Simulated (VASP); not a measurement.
SiW3:

```xyz
4
Lattice="-2.6062 2.6062 2.6062 2.6062 -2.6062 2.6062 2.6062 2.6062 -2.6062" Properties=species:S:1:pos:R:3 pbc="T T T"
Si    0.0000    0.0000    0.0000
W     0.0000    0.0000    2.6062
W     0.0000    2.6062    0.0000
W     2.6062    0.0000    0.0000
```

Base run:

* Program: VASP 6.6.1
* Functional: PBE
* Potentials or basis: VASP PAW PBE potentials, release 64 (Si, W_sv)
* Cutoff: 500 eV
* k mesh: 6 × 6 × 6
* Occupations: fermi-dirac, width 0.1 eV
* Spin: no spin polarisation

Its results: band gap on the k mesh zero (bands 23 and 24 overlap by 1.50 eV); pressure 0.8 GPa.

Problem. The run is repeated on the same cell with these changes: k mesh from 6 × 6 × 6 to 5 × 5 × 5. What comes out?

Solution. Band gap on the k mesh zero (bands 23 and 24 overlap by 1.13 eV); pressure -1.0 GPa.

Caveats: spin-orbit coupling is left out, which moves the levels of the heavy elements.

Time and hardware: of two timed runs behind this (PBE single point; inputs of 4 atoms), the shorter took 33 s of wall time and the longer 53 s, on one MPI rank of Intel Xeon Platinum 8259CL (Skylake/Cascade Lake). The hosts were shared, so the times are rough.
